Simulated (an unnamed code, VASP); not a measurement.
## Two plane-wave programs on AlNi3

```
Al Ni
1.0
     0.00000    2.80189    2.80189
     2.80189    0.00000    2.80189
     2.80189    2.80189    0.00000
Al Ni
1 3
Direct
  0.50000 0.50000 0.50000
  0.25000 0.25000 0.25000
  0.00000 0.00000 0.00000
  0.75000 0.75000 0.75000
```

Alike in both runs: task single point; functional PBEsol; k mesh 14 × 14 × 14; no spin polarisation.

|  | VASP | unnamed code |
| --- | --- | --- |
| version | VASP 6.6.1 | unnamed code |
| potentials or method | VASP PAW PBE potentials, release 64 (Al, Ni) | scalar-relativistic, plane waves, PAW |
| plane-wave cutoff (eV) | 520 | 420 |
| occupations | methfessel-paxton of order 1, width 0.02 eV | cold, width 0.02 eV |
| valence electrons in the cell | 33 | 57 |

VASP gave:

```
gap on the k mesh at the Fermi level (eV) : none
pressure (GPa)                            : -0.7
```

**Question.** What did the unnamed code give for the same quantities?

**Answer.** gap on the k mesh at the Fermi level (eV): none; pressure (GPa): -0.8.

VASP's potentials were made for PBE, not for PBEsol. A gap of «none» marks a metal or a gap that the smearing closes. VASP's potentials hold 33 valence electrons a cell and the unnamed code's 57, so a difference there can come from the potentials and not from the codes.

How long it took:

- unnamed code: 16 s of wall time on 1 thread of an Intel Xeon at 2.5 GHz (Skylake/Cascade Lake), started by `dft run input.yaml --threads 1 --pin off --max-ram 2560MiB --backend cpu --events-out ev --progress --plain --runs-dir out`.

Each run was timed once on a host shared with other jobs, which can slow it. A run may also have computed things that aren't shown. The unnamed code was a development build. These times show the scale of the cost.
